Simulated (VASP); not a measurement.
# C (Fd-3m) in VASP: a series of runs

Aim: see how the results for C move with the level of theory and the settings. Levels: PBEsol, PBE. Tasks: electric field gradients.

All numbers are computed with VASP 6.6.1; they aren't measurements. Logs are shortened: lines on timing, memory, paths and dates and some standing lists are left out, and cuts for length are marked.

## 1. The cell of the first run

It takes space group Fd-3m (No. 227, cubic). The conventional cell has a = 3.572 Å, b = 3.572 Å, c = 3.572 Å, α = 90.00°, β = 90.00°, γ = 90.00°. C (site symmetry -43m) has 4 C at 1.55 Å within 2.1 Å.

## 2. Electric field gradients, PBEsol

INCAR reads:

```
  ALGO = Normal
  EDIFF = 1E-8
  ENCUT = 520
  GGA = PS
  ISIF = 2
  ISMEAR = -1
  LASPH = T
  LCHARG = F
  LEFG = T
  LREAL = F
  LWAVE = F
  NBANDS = 11
  NELM = 80
  PREC = Accurate
  SIGMA = 0.05
```

KPOINTS reads:

```
k-points
0
Gamma
  13 13 13
```

POSCAR reads:

```
C
1.0
    0.0000000000      1.7857835700      1.7857835700
    1.7857835700      0.0000000000      1.7857835700
    1.7857835700      1.7857835700      0.0000000000
C
2
Direct
    0.0000000000      0.0000000000      0.0000000000
    0.2500000000      0.2500000000      0.2500000000
```

Potentials or basis: VASP PAW PBE potentials, release 64 (C).

Run with:

```sh
cat potpaw_PBE.64/C/POTCAR > POTCAR
mpirun -np 1 vasp_std > vasp.out
```

OUTCAR:

```text
EDIFF = 1E-8
   ENCUT = 520
   GGA = PS
   ISIF = 2
   ISMEAR = -1
   LASPH = T
   LREAL = F
   NELM = 80
   PREC = Accurate

 ion  position               nearest neighbor table
   1  0.000  0.000  0.000-   2 1.55   2 1.55   2 1.55   2 1.55
   2  0.250  0.250  0.250-   1 1.55   1 1.55   1 1.55   1 1.55

  LATTYP: Found a face centered cubic cell.
 ALAT       =     3.5715671400

  Lattice vectors:

 A1 = (   0.0000000000,   1.7857835700,   1.7857835700)
 A2 = (   1.7857835700,   0.0000000000,   1.7857835700)
 A3 = (   1.7857835700,   1.7857835700,   0.0000000000)

Analysis of symmetry for initial positions (statically):
=====================================================================
 Subroutine PRICEL returns:
 Original cell was already a primitive cell.

 Routine SETGRP: Setting up the symmetry group for a
 face centered cubic supercell.

 Subroutine GETGRP returns: Found 48 space group operations
 (whereof 24 operations were pure point group operations)
 out of a pool of 48 trial point group operations.

The static configuration has the point symmetry T_d .
 The point group associated with its full space group is O_h .

Analysis of symmetry for dynamics (positions and initial velocities):
=====================================================================
 Subroutine PRICEL returns:
 Original cell was already a primitive cell.

 Routine SETGRP: Setting up the symmetry group for a
 face centered cubic supercell.

 Subroutine GETGRP returns: Found 48 space group operations
 (whereof 24 operations were pure point group operations)
 out of a pool of 48 trial point group operations.

The dynamic configuration has the point symmetry T_d .
 The point group associated with its full space group is O_h .

 Subroutine INISYM returns: Found 48 space group operations
 (whereof 24 operations are pure point group operations),
 and found     1 'primitive' translations

----------------------------------------------------------------------------------------

                                     Primitive cell

  volume of cell :      11.3898

  direct lattice vectors                    reciprocal lattice vectors
     0.000000000  1.785783570  1.785783570    -0.279989137  0.279989137  0.279989137
     1.785783570  0.000000000  1.785783570     0.279989137 -0.279989137  0.279989137
     1.785783570  1.785783570  0.000000000     0.279989137  0.279989137 -0.279989137

  length of vectors
     2.525479344  2.525479344  2.525479344     0.484955410  0.484955410  0.484955410

  position of ions in fractional coordinates (direct lattice)
     0.000000000  0.000000000  0.000000000
     0.250000000  0.250000000  0.250000000

  ion indices of the primitive-cell ions
   primitive index   ion index
                 1           1
                 2           2

----------------------------------------------------------------------------------------

 KPOINTS: k-points

Automatic generation of k-mesh.
 Grid dimensions read from file:
 generate k-points for:   13   13   13

 Generating k-lattice:

  Cartesian coordinates                     Fractional coordinates (reciprocal lattice)
    -0.021537626  0.021537626  0.021537626     0.076923077  0.000000000  0.000000000
     0.021537626 -0.021537626  0.021537626     0.000000000  0.076923077  0.000000000
     0.021537626  0.021537626 -0.021537626     0.000000000  0.000000000  0.076923077

  Length of vectors
     0.037304262  0.037304262  0.037304262

  Shift w.r.t. Gamma in fractional coordinates (k-lattice)
     0.000000000  0.000000000  0.000000000

 Subroutine IBZKPT returns following result:
 ===========================================

 Found     84 irreducible k-points:

 Following reciprocal coordinates:
            Coordinates               Weight
  0.000000  0.000000  0.000000      1.000000
  0.076923  0.000000  0.000000      8.000000
  0.153846  0.000000  0.000000      8.000000
  0.230769  0.000000  0.000000      8.000000
  0.307692  0.000000  0.000000      8.000000
  0.384615  0.000000  0.000000      8.000000
[... 16 lines left out ...]
  0.384615  0.153846  0.000000     24.000000
  0.461538  0.153846  0.000000     24.000000
 [... further k-points ...]
   k-points           NKPTS =     84   k-points in BZ     NKDIM =     84   number of bands    NBANDS=     11
   number of dos      NEDOS =    301   number of ions     NIONS =      2
   total plane-waves  NPLWV =   8000
   dimension x,y,z NGX =    20 NGY =   20 NGZ =   20
   dimension x,y,z NGXF=    40 NGYF=   40 NGZF=   40
   ions per type =               2
   NGX,Y,Z   is equivalent  to a cutoff of  13.17, 13.17, 13.17 a.u.
   NGXF,Y,Z  is equivalent  to a cutoff of  26.33, 26.33, 26.33 a.u.
 SYSTEM =  unknown system
   PREC   = accura    normal or accurate (medium, high low for compatibility)
   ISTART =      0    job   : 0-new  1-cont  2-samecut
   ICHARG =      2    charge: 1-file 2-atom 10-const
   ISPIN  =      1    spin polarized calculation?
   LNONCOLLINEAR =      F non collinear calculations
   LSORBIT =      F    spin-orbit coupling
   LASPH  =      T    aspherical Exc in radial PAW
   ENCUT  =  520.0 eV  38.22 Ry    6.18 a.u.   4.70  4.70  4.70*2*pi/ulx,y,z
   NELM   =     80;   NELMIN=  2; NELMDL= -5     # of ELM steps
   EDIFF  = 0.1E-07   stopping-criterion for ELM
   LREAL  =      F    real-space projection
   EDIFFG = 0.1E-06   stopping-criterion for IOM
   NSW    =      0    number of steps for IOM
   IBRION =     -1    ionic relax: 0-MD 1-quasi-New 2-CG
   NFREE  =      0    steps in history (QN), initial steepest desc. (CG)
   ISIF   =      2    stress and relaxation
   ISYM   =      2    0-nonsym 1-usesym 2-fastsym
   POTIM  = 0.5000    time-step for ionic-motion
   TEBEG  =    0.0;   TEEND  =   0.0 temperature during run
   PSTRESS=    0.0 pullay stress
   NELECT =       8.0000    total number of electrons
   NUPDOWN=      -1.0000    fix difference up-down
   EMIN   =  10.00;   EMAX   =-10.00  energy-range for DOS
   EFERMI =   0.00;   METHOD = LEGACY
   ISMEAR =    -1;   SIGMA  =   0.05  broadening in eV -4-tet -1-fermi 0-gaus
   EFERMI_NEDOS =   21; number of points for ismear=-14 and -15
   IALGO  =     38    algorithm
   IMIX   =      4    mixing-type and parameters
     AMIX     =   0.40;   BMIX     =  1.00
     AMIX_MAG =   1.60;   BMIX_MAG =  1.00
  volume/ion in A,a.u.               =       5.69        38.43
  Fermi-wavevector in a.u.,A,eV,Ry     =   1.455233  2.749992 28.813118  2.117704
  Thomas-Fermi vector in A             =   2.572292
   LORBIT       =      0    0 simple, 1 ext, 2 COOP (PROOUT), +10 PAW based schemes
   GGA     = PS    functional components
   LHFCALC =     F    Hartree Fock is set to
   AEXX    =    0.0000 exact exchange contribution
   IVDW    =     0    specifies the selected vdW correction
   LEPSILON=     F    determine dielectric tensor
   LRPA    =     F    only Hartree local field effects (RPA)
 non-spin polarized calculation
  energy-cutoff  :      520.00
  volume of cell :       11.39
 maximum number of plane-waves:       331
   NGX =  9   NGY =  9   NGZ =  9

 number of electron       7.9999999 magnetization

 Free energy of the ion-electron system (eV)
  ---------------------------------------------------
  ext. energy  EPLUGINS =         0.00000000
  ---------------------------------------------------
  free energy    TOTEN  =       -19.24759274 eV

  energy without entropy =      -19.24759274  energy(sigma->0) =      -19.24759274

 E-fermi :  10.5605     XC(G=0): -13.4129

 val. band max:        9.6507906912   @ k =   0.0000   0.0000   0.0000
 cond. band min:      13.6538404150   @ k =   0.3846   0.3846   0.0000
 fundamental gap:      4.0030497238
 Fermi energy:        10.5604599907

 k-point     1 :       0.0000    0.0000    0.0000
  band No.  band energies     occupation
      1     -11.8166      2.00000
      2       9.6508      2.00000
      3       9.6508      2.00000
      4       9.6508      2.00000
      5      15.1789      0.00000
      6      15.1789      0.00000
      7      15.1789      0.00000
      8      22.9273      0.00000
      9      28.5558      0.00000
     10      36.0731      0.00000
     11      36.0731      0.00000
[... 309 lines left out ...]
 k-point    24 :       0.4615    0.1538    0.0000
  band No.  band energies     occupation
      1      -6.7943      2.00000
      2      -1.6059      2.00000
      3       5.2149      2.00000
      4       5.7404      2.00000
      5      16.6113      0.00000
      6      20.1515      0.00000
      7      20.4739      0.00000
      8      23.3975      0.00000
      9      29.9786      0.00000
     10      32.7313      0.00000
     11      36.4961      0.00000

 [... further k-points ...]
[... 5 lines left out ...]
  --------------------------------------------------------------------------------------
  -------------------------------------------------------------------------------------
  Total       -0.3922350     -0.3922350     -0.3922350      0.0000000      0.0000000      0.0000000
  in kB      -55.1747659    -55.1747659    -55.1747659      0.0000000      0.0000000      0.0000000
  external PRESSURE =     -55.1747659 kB  Pullay stress =       0.0000000 kB

 VOLUME and BASIS-vectors are now :
 -----------------------------------------------------------------------------
  energy-cutoff  :      520.00
  volume of cell :       11.39
      direct lattice vectors                 reciprocal lattice vectors
     0.000000000  1.785783570  1.785783570    -0.279989137  0.279989137  0.279989137
     1.785783570  0.000000000  1.785783570     0.279989137 -0.279989137  0.279989137
     1.785783570  1.785783570  0.000000000     0.279989137  0.279989137 -0.279989137

 POSITION                                       TOTAL-FORCE (eV/Angst)
 -----------------------------------------------------------------------------------
      0.00000      0.00000      0.00000        -0.000000     -0.000000     -0.000000
      0.89289      0.89289      0.89289         0.000000      0.000000      0.000000
 -----------------------------------------------------------------------------------
    total drift:                                0.000000      0.000000      0.000000

  FREE ENERGIE OF THE ION-ELECTRON SYSTEM (eV)
  ---------------------------------------------------
  free  energy   TOTEN  =       -19.2475927399 eV

  energy  without entropy=      -19.2475927398  energy(sigma->0) =      -19.24759274

 Electric field gradients (V/A^2)
---------------------------------------------------------------------
 ion       V_xx      V_yy      V_zz      V_xy      V_xz      V_yz
---------------------------------------------------------------------
   1      -0.000    -0.000     0.000    -0.000    -0.000    -0.000
   2      -0.000    -0.000     0.000    -0.000    -0.000    -0.000
---------------------------------------------------------------------

 Electric field gradients after diagonalization (V/A^2)
 (convention: |V_zz| > |V_xx| > |V_yy|)
----------------------------------------------------------------------
 ion       V_xx      V_yy      V_zz     asymmetry (V_yy - V_xx)/ V_zz
----------------------------------------------------------------------
   1       0.000     0.000    -0.000       0.000
   2       0.000     0.000    -0.000       0.000
----------------------------------------------------------------------

           NMR quadrupolar parameters

 Cq : quadrupolar parameter    Cq=e*Q*V_zz/h
 eta: asymmetry parameters     (V_yy - V_xx)/ V_zz
 Q  : nuclear electric quadrupole moment in mb (millibarn)
----------------------------------------------------------------------
 ion       Cq(MHz)       eta       Q (mb)
----------------------------------------------------------------------
   1      -0.000       0.000       1.000
   2      -0.000       0.000       1.000
----------------------------------------------------------------------
```

Run time: 7.3 s. Hardware: 1 thread of Intel Xeon Platinum 8559C (Emerald Rapids), shared host; peak memory 0.12 GiB.

Results:

```yaml
Free_energy: -19.2476 eV
Pressure: -5.5 GPa
Band_gap_on_the_k_mesh: 4.00 eV, indirect (least direct gap 5.53 eV)
```

Levels at points of the mesh, in eV from the valence-band top:
```csv
k point,band 1,band 2,band 3,band 4,band 5,band 6,band 7,band 8,band 9
"(0.00, 0.00, 0.00)",-21.47,0.00,0.00,0.00,5.53,5.53,5.53,13.28,18.91
```

Caveat: without QUAD_EFG the Cq values of the log hold for a quadrupole moment of 1 mb, not for the nuclei; the PAW data sets were made with another functional, which shifts forces and pressure a little. A k mesh can miss the band edges.

## 3. Electric field gradients, PBE (volume scaled by 0.9405)

INCAR reads:

```
PREC = Accurate
ENCUT = 520
EDIFF = 1E-8
ISMEAR = -1
SIGMA = 0.05
LREAL = False
LASPH = True
NELM = 80
ALGO = Normal
ISIF = 2
LWAVE = False
LCHARG = False
GGA = PE
LEFG = True
NBANDS = 11
```

KPOINTS reads:

```
regular mesh
0
Gamma
  13 13 13
```

POSCAR reads:

```
C
1.0
    0.0000000000      1.7496388882      1.7496388882
    1.7496388882      0.0000000000      1.7496388882
    1.7496388882      1.7496388882      0.0000000000
C
2
Direct
    0.0000000000      0.0000000000      0.0000000000
    0.2500000000      0.2500000000      0.2500000000
```

Potentials or basis: VASP PAW PBE potentials, release 64 (C).

Run with:

```sh
cat potpaw_PBE.64/C/POTCAR > POTCAR
mpirun -np 1 vasp_std > vasp.out
```

OUTCAR:

```text
PREC = Accurate
   ENCUT = 520
   EDIFF = 1E-8
   ISMEAR = -1
   LREAL = False
   LASPH = True
   NELM = 80
   ISIF = 2
   GGA = PE

 ion  position               nearest neighbor table
   1  0.000  0.000  0.000-   2 1.52   2 1.52   2 1.52   2 1.52
   2  0.250  0.250  0.250-   1 1.52   1 1.52   1 1.52   1 1.52

  LATTYP: Found a face centered cubic cell.
 ALAT       =     3.4992777764

  Lattice vectors:

 A1 = (   0.0000000000,   1.7496388882,   1.7496388882)
 A2 = (   1.7496388882,   0.0000000000,   1.7496388882)
 A3 = (   1.7496388882,   1.7496388882,   0.0000000000)

Analysis of symmetry for initial positions (statically):
=====================================================================
 Subroutine PRICEL returns:
 Original cell was already a primitive cell.

 Routine SETGRP: Setting up the symmetry group for a
 face centered cubic supercell.

 Subroutine GETGRP returns: Found 48 space group operations
[... 524 lines left out ...]
  volume of cell :       10.71
      direct lattice vectors                 reciprocal lattice vectors
     0.000000000  1.749638888  1.749638888    -0.285773255  0.285773255  0.285773255
     1.749638888  0.000000000  1.749638888     0.285773255 -0.285773255  0.285773255
     1.749638888  1.749638888  0.000000000     0.285773255  0.285773255 -0.285773255

 POSITION                                       TOTAL-FORCE (eV/Angst)
 -----------------------------------------------------------------------------------
      0.00000      0.00000      0.00000         0.000000      0.000000      0.000000
      0.87482      0.87482      0.87482        -0.000000     -0.000000     -0.000000
 -----------------------------------------------------------------------------------
    total drift:                               -0.000000     -0.000000     -0.000000

  FREE ENERGIE OF THE ION-ELECTRON SYSTEM (eV)
  ---------------------------------------------------
  free  energy   TOTEN  =       -18.1214468752 eV

  energy  without entropy=      -18.1214468751  energy(sigma->0) =      -18.12144688

 Electric field gradients (V/A^2)
---------------------------------------------------------------------
 ion       V_xx      V_yy      V_zz      V_xy      V_xz      V_yz
---------------------------------------------------------------------
   1      -0.000     0.000    -0.000     0.000     0.000     0.000
   2       0.000     0.000    -0.000     0.000     0.000     0.000
---------------------------------------------------------------------

 Electric field gradients after diagonalization (V/A^2)
 (convention: |V_zz| > |V_xx| > |V_yy|)
----------------------------------------------------------------------
 ion       V_xx      V_yy      V_zz     asymmetry (V_yy - V_xx)/ V_zz
----------------------------------------------------------------------
   1      -0.000    -0.000     0.001       0.000
   2      -0.000    -0.000     0.001       0.000
----------------------------------------------------------------------

           NMR quadrupolar parameters

 Cq : quadrupolar parameter    Cq=e*Q*V_zz/h
 eta: asymmetry parameters     (V_yy - V_xx)/ V_zz
 Q  : nuclear electric quadrupole moment in mb (millibarn)
----------------------------------------------------------------------
 ion       Cq(MHz)       eta       Q (mb)
----------------------------------------------------------------------
   1       0.000       0.000       1.000
   2       0.000       0.000       1.000
----------------------------------------------------------------------
```

stdout:

```text
POSCAR found type information on POSCAR C
 POSCAR found :  1 types and       2 ions
 scaLAPACK will be used
 LDA part: xc-table for (Slater+PW92), standard interpolation
 POSCAR, INCAR and KPOINTS ok, starting setup
 FFT: planning ... GRIDC
 FFT: planning ... GRID_SOFT
 FFT: planning ... GRID
 WAVECAR not read
 entering main loop
ion   1

ion   2
```

Run time: 6.9 s. Hardware: 1 thread of Intel Xeon 6975P-C, shared host; peak memory 0.11 GiB.

Results:

```yaml
Free_energy: -18.1214 eV
Pressure: 30.7 GPa
Band_gap_on_the_k_mesh: 4.27 eV, indirect (least direct gap 5.75 eV)
```

Levels at points of the mesh, in eV from the valence-band top:
```tsv
k point	band 2	band 3	band 4	band 5	band 6	band 7
(0.00, 0.00, 0.00)	0.00	0.00	0.00	5.75	5.75	5.75
```

Caveat: without QUAD_EFG the Cq values of the log hold for a quadrupole moment of 1 mb, not for the nuclei. A k mesh can miss the band edges.
